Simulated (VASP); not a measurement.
# Cd15S16 (a cell with a defect) in VASP: single point with PBE

Aim: the single point of Cd15S16 (a cell with a defect) with PBE.

All numbers are computed with VASP 6.6.1; they aren't measurements. Logs are shortened: lines on timing, memory, paths and dates and some standing lists are left out, and cuts for length are marked.

## (1) The cell of the first run

The cell holds a defect, 31 atoms: a = 8.328 Å, b = 8.328 Å, c = 13.535 Å, α = 90.00°, β = 90.00°, γ = 120.00°.

## (2) Single point, PBE

INCAR reads:

```
SYSTEM = Cd15S16
PREC = Accurate
ENCUT = 400
EDIFF = 1E-6
ISMEAR = -1
SIGMA = 0.01
LREAL = Auto
LASPH = .True.
NELM = 120
ALGO = Normal
ISIF = 2
LWAVE = .False.
LCHARG = .True.
GGA = PE
LELF = .True.
LVHAR = .True.
NBANDS = 159
NELECT = 278.0
GGA_COMPAT = .False.
```

KPOINTS reads:

```
Automatic mesh
0
Gamma
  1 1 1
  0 0 0
```

POSCAR reads:

```
Cd15S16
1.0
    8.3277842500     -0.0000000600      0.0000000000
   -4.1638920700      7.2120727400      0.0000000000
    0.0000000000      0.0000000000     13.5350132800
Cd S
15 16
Direct
    0.3201239736      0.1546481933      0.2467638510
    0.1696899225      0.3333407880      0.0064521547
    0.3208547201      0.1627748446      0.7566348690
    0.6190275017      0.3605483653      0.5011955925
    0.3310485770      0.6602892388      0.2759900506
    0.1599685997      0.8161330621      0.0043723636
    0.3291620640      0.6474768334      0.7425765895
    0.1484356398      0.8027496696      0.5012413257
    0.8242470085      0.1749990738      0.2757829581
    0.6749132056      0.3393898160      0.0007340961
    0.8552924112      0.1910882074      0.7351731243
    0.8196224067      0.6687922076      0.2548341792
    0.6670424763      0.8511812431      0.0041881008
    0.8230770940      0.6747738445      0.7486181055
    0.6529375754      0.8908696946      0.4933611709
    0.3894839687      0.0863717056      0.4109907308
    0.1628698594      0.3288046440      0.1915837056
    0.3321253344      0.1553011264      0.9437849624
    0.1796287309      0.3270681115      0.6682184799
    0.3293382670      0.6320954023      0.4577544825
    0.1517167371      0.8063953622      0.1881722572
    0.3359748915      0.6626909063      0.9320356574
    0.1580891652      0.8227539049      0.6894491942
    0.8687413029      0.2204649217      0.4543588449
    0.6652618572      0.3393148029      0.1843399743
    0.8435118806      0.1812304309      0.9263387291
    0.6560638816      0.3411167813      0.6864065670
    0.8140712063      0.6910986936      0.4392254279
    0.6597794445      0.8485596666      0.1904084574
    0.8269292588      0.6759712811      0.9362906218
    0.6665799899      0.8502365771      0.6831692595
```

Potentials or basis: VASP PAW PBE potentials, release 64 (Cd, S).

Command:

```
$ cat potpaw_PBE.64/Cd/POTCAR potpaw_PBE.64/S/POTCAR > POTCAR
$ mpirun -np 1 vasp_gam > vasp.out
```

OUTCAR:

```text
SYSTEM = Cd15S16
   PREC = Accurate
   ENCUT = 400
   EDIFF = 1E-6
   ISMEAR = -1
   LREAL = Auto
   LASPH = .True.
   NELM = 120
   ISIF = 2
   GGA = PE
   NELECT = 278.0

 ion  position               nearest neighbor table
   1  0.320  0.155  0.247-  16 2.43  17 2.51  25 2.63  21 2.63
   2  0.170  0.333  0.006-  17 2.51  22 2.58  26 2.59  18 2.60
   3  0.321  0.163  0.757-  19 2.51  18 2.54  27 2.60  23 2.62
   4  0.619  0.361  0.501-  16 2.45  28 2.54  27 2.54  24 2.92
   5  0.331  0.660  0.276-  20 2.47  21 2.63  29 2.65  17 2.65
   6  0.160  0.816  0.004-  21 2.49  22 2.57  18 2.58  30 2.58
   7  0.329  0.647  0.743-  19 2.52  22 2.57  31 2.58  23 2.60
   8  0.148  0.803  0.501-  16 2.52  23 2.55  28 2.59  20 2.60
   9  0.824  0.175  0.276-  24 2.45  29 2.62  25 2.64  17 2.70  15 3.60
  10  0.675  0.339  0.001-  25 2.49  26 2.56  30 2.58  18 2.59
  11  0.855  0.191  0.735-  19 2.52  31 2.56  26 2.59  27 2.61
  12  0.820  0.669  0.255-  28 2.50  25 2.56  21 2.57  29 2.60
  13  0.667  0.851  0.004-  29 2.52  30 2.59  22 2.59  26 2.60
  14  0.823  0.675  0.749-  30 2.54  27 2.55  23 2.55  31 2.55
  15  0.653  0.891  0.493-  24 2.47  20 2.52  31 2.60  28 2.71   9 3.60
  16  0.389  0.086  0.411-   1 2.43   4 2.45   8 2.52
  17  0.163  0.329  0.192-   1 2.51   2 2.51   5 2.65   9 2.70
  18  0.332  0.155  0.944-   3 2.54   6 2.58  10 2.59   2 2.60
  19  0.180  0.327  0.668-   3 2.51  11 2.52   7 2.52
  20  0.329  0.632  0.458-   5 2.47  15 2.52   8 2.60
  21  0.152  0.806  0.188-   6 2.49  12 2.57   1 2.63   5 2.63
  22  0.336  0.663  0.932-   7 2.57   6 2.57   2 2.58  13 2.59
  23  0.158  0.823  0.689-  14 2.55   8 2.55   7 2.60   3 2.62
  24  0.869  0.220  0.454-   9 2.45  15 2.47   4 2.92
  25  0.665  0.339  0.184-  10 2.49  12 2.56   1 2.63   9 2.64
  26  0.844  0.181  0.926-  10 2.56  11 2.59   2 2.59  13 2.60
  27  0.656  0.341  0.686-   4 2.54  14 2.55   3 2.60  11 2.61
  28  0.814  0.691  0.439-  12 2.50   4 2.54   8 2.59  15 2.71
  29  0.660  0.849  0.190-  13 2.52  12 2.60   9 2.62   5 2.65
  30  0.827  0.676  0.936-  14 2.54   6 2.58  10 2.58  13 2.59
  31  0.667  0.850  0.683-  14 2.55  11 2.56   7 2.58  15 2.60

  LATTYP: Found a hexagonal cell.
 ALAT       =     8.3277842500
 C/A-ratio  =     1.6252838539

  Lattice vectors:

 A1 = (   8.3277842500,  -0.0000000600,   0.0000000000)
 A2 = (  -4.1638920700,   7.2120727400,   0.0000000000)
 A3 = (   0.0000000000,   0.0000000000,  13.5350132800)

Analysis of symmetry for initial positions (statically):
=====================================================================
 Subroutine PRICEL returns:
 Original cell was already a primitive cell.

 Routine SETGRP: Setting up the symmetry group for a
[... 161 lines left out ...]
   ISYM   =      2    0-nonsym 1-usesym 2-fastsym
   POTIM  = 0.5000    time-step for ionic-motion
   TEBEG  =    0.0;   TEEND  =   0.0 temperature during run
   PSTRESS=    0.0 pullay stress
   NELECT =     278.0000    total number of electrons
   NUPDOWN=      -1.0000    fix difference up-down
   EMIN   =  10.00;   EMAX   =-10.00  energy-range for DOS
   EFERMI =   0.00;   METHOD = LEGACY
   ISMEAR =    -1;   SIGMA  =   0.01  broadening in eV -4-tet -1-fermi 0-gaus
   EFERMI_NEDOS =   21; number of points for ismear=-14 and -15
   IALGO  =     38    algorithm
   IMIX   =      4    mixing-type and parameters
     AMIX     =   0.40;   BMIX     =  1.00
     AMIX_MAG =   1.60;   BMIX_MAG =  1.00
  volume/ion in A,a.u.               =      26.22       176.96
  Fermi-wavevector in a.u.,A,eV,Ry     =   1.144828  2.163412 17.832228  1.310632
  Thomas-Fermi vector in A             =   2.281519
   LORBIT       =      0    0 simple, 1 ext, 2 COOP (PROOUT), +10 PAW based schemes
   GGA     = PE    functional components
   LHFCALC =     F    Hartree Fock is set to
   AEXX    =    0.0000 exact exchange contribution
   IVDW    =     0    specifies the selected vdW correction
   LEPSILON=     F    determine dielectric tensor
   LRPA    =     F    only Hartree local field effects (RPA)
 non-spin polarized calculation
  energy-cutoff  :      400.00
  volume of cell :      812.92
 maximum number of plane-waves:      7370
 NGX is ok and might be reduce to    54
   NGX = 27   NGY = 27   NGZ = 45

 number of electron     278.0000009 magnetization

 Free energy of the ion-electron system (eV)
  ---------------------------------------------------
  ext. energy  EPLUGINS =         0.00000000
  ---------------------------------------------------
  free energy    TOTEN  =       -84.48781849 eV

  energy without entropy =      -84.48781849  energy(sigma->0) =      -84.48781849

 E-fermi :   1.9022     XC(G=0):  -8.8883

 val. band max:        1.6217816019   @ k =   0.0000   0.0000   0.0000
 cond. band min:       2.1941928048   @ k =   0.0000   0.0000   0.0000
 fundamental gap:      0.5724112028
 Fermi energy:         1.9022112341

 k-point     1 :       0.0000    0.0000    0.0000
  band No.  band energies     occupation
      1     -11.1806      2.00000
      2     -10.9248      2.00000
      3     -10.8617      2.00000
      4     -10.8425      2.00000
      5     -10.8324      2.00000
      6     -10.8103      2.00000
[... 143 lines left out ...]
    150       4.6264      0.00000
    151       4.7183      0.00000
 [bands above 151 left out]

------------------------ aborting loop because EDIFF is reached ----------------------------------------

  FORCE on cell =-STRESS in cart. coord.  units (eV):
  Direction    XX          YY          ZZ          XY          YZ          ZX
  --------------------------------------------------------------------------------------
  -------------------------------------------------------------------------------------
  Total       24.5814832     26.3174575     15.2184739      1.3919489     -0.0503471      0.6248285
  in kB       48.4473937     51.8688076     29.9939344      2.7433778     -0.0992287      1.2314682
  external PRESSURE =      43.4367119 kB  Pullay stress =       0.0000000 kB

 VOLUME and BASIS-vectors are now :
 -----------------------------------------------------------------------------
  energy-cutoff  :      400.00
  volume of cell :      812.92
      direct lattice vectors                 reciprocal lattice vectors
     8.327784250 -0.000000060  0.000000000     0.120079961  0.069328196  0.000000000
    -4.163892070  7.212072740  0.000000000     0.000000001  0.138656395  0.000000000
     0.000000000  0.000000000 13.535013280     0.000000000  0.000000000  0.073882454

 POSITION                                       TOTAL-FORCE (eV/Angst)
 -----------------------------------------------------------------------------------
      2.02198      1.11533      3.33995        -0.034758      0.020179     -0.060769
      0.02515      2.40408      0.08733        -0.014798     -0.004320      0.009508
      1.99423      1.17394     10.24106        -0.059663      0.006481     -0.007734
      3.65384      2.60030      6.78369         0.635726     -0.095431     -0.068685
      0.00753      4.76205      3.73553        -0.033584      0.045250     -0.003086
     -2.06611      5.88601      0.05918         0.002201      0.004454     -0.037776
[... 23 lines left out ...]
      4.07182      4.87515     12.67271        -0.019120      0.002247     -0.003284
      2.01084      6.13197      9.24670        -0.025536     -0.015980     -0.002792
 -----------------------------------------------------------------------------------
    total drift:                               -0.002743      0.002408      0.005117

  FREE ENERGIE OF THE ION-ELECTRON SYSTEM (eV)
  ---------------------------------------------------
  free  energy   TOTEN  =       -84.4878184899 eV

  energy  without entropy=      -84.4878184899  energy(sigma->0) =      -84.48781849
```

OSZICAR:

```text
N       E                     dE             d eps       ncg     rms          rms(c)
DAV:   1     0.235765930662E+04    0.23577E+04   -0.13313E+05   326   0.139E+03
DAV:   2     0.104027402309E+03   -0.22536E+04   -0.21870E+04   357   0.396E+02
DAV:   3    -0.912563519434E+02   -0.19528E+03   -0.19336E+03   356   0.109E+02
DAV:   4    -0.966604892137E+02   -0.54041E+01   -0.53619E+01   356   0.163E+01
DAV:   5    -0.967872218829E+02   -0.12673E+00   -0.12662E+00   348   0.250E+00    0.300E+01
DAV:   6    -0.847138029400E+02    0.12073E+02   -0.31110E+01   380   0.194E+01    0.254E+01
DAV:   7    -0.845281203676E+02    0.18568E+00   -0.10118E+01   348   0.693E+00    0.125E+01
DAV:   8    -0.845230533882E+02    0.50670E-02   -0.17144E+00   340   0.494E+00    0.184E+00
DAV:   9    -0.844785653486E+02    0.44488E-01   -0.34518E-01   332   0.265E+00    0.598E-01
DAV:  10    -0.844847654778E+02   -0.62001E-02   -0.32948E-02   356   0.524E-01    0.439E-01
DAV:  11    -0.844860755995E+02   -0.13101E-02   -0.26933E-03   348   0.129E-01    0.231E-01
DAV:  12    -0.844875183582E+02   -0.14428E-02   -0.16116E-03   332   0.117E-01    0.102E-01
DAV:  13    -0.844877763368E+02   -0.25798E-03   -0.46370E-04   372   0.649E-02    0.533E-02
DAV:  14    -0.844878070734E+02   -0.30737E-04   -0.10120E-04   372   0.304E-02    0.365E-02
DAV:  15    -0.844878123106E+02   -0.52372E-05   -0.20294E-05   300   0.996E-03    0.128E-02
DAV:  16    -0.844878180832E+02   -0.57726E-05   -0.75671E-06   252   0.723E-03    0.727E-03
DAV:  17    -0.844878184899E+02   -0.40669E-06   -0.10563E-06   212   0.285E-03
   1 F= -.84487818E+02 E0= -.84487818E+02  d E =-.510749E-12
```

Wall time 2.3 min (1 thread of Intel Xeon (Emerald Rapids), shared host); peak memory 0.54 GiB.

Results:

| Quantity | Value |
| --- | --- |
| Free energy | -84.4878 eV |
| Largest force | 0.647 eV/Å |

Forces on the atoms (eV/Å):
```
Cd  -0.035  0.020 -0.061
Cd  -0.015 -0.004  0.010
Cd  -0.060  0.006 -0.008
Cd   0.636 -0.095 -0.069
Cd  -0.034  0.045 -0.003
Cd   0.002  0.004 -0.038
Cd  -0.007 -0.013  0.002
Cd   0.066 -0.063  0.001
Cd  -0.024  0.019 -0.002
Cd  -0.014  0.008 -0.015
Cd   0.025 -0.019  0.046
Cd   0.001  0.008 -0.029
Cd  -0.008  0.003  0.023
Cd  -0.003  0.035  0.011
Cd  -0.083 -0.035  0.004
S   -0.019 -0.057 -0.068
S   -0.068  0.016  0.014
S   -0.008  0.015 -0.002
S   -0.049  0.011 -0.058
S   -0.055 -0.044  0.003
S   -0.014  0.023 -0.022
S    0.000  0.003  0.008
S    0.004  0.024  0.016
S   -0.207  0.073  0.095
S   -0.009  0.005  0.009
S   -0.014 -0.020  0.029
S    0.039 -0.018  0.092
S    0.013  0.049 -0.004
S   -0.016  0.016  0.023
S   -0.019  0.002 -0.003
S   -0.026 -0.016 -0.003
```

Caveat: the k points lie up to 0.87 Å⁻¹ apart, too coarse for converged energies, forces and pressures; the cell carries a net charge on a neutralising background, which shifts energy and pressure; the cell is charged against a uniform background, so pressure and absolute levels hang on convention.
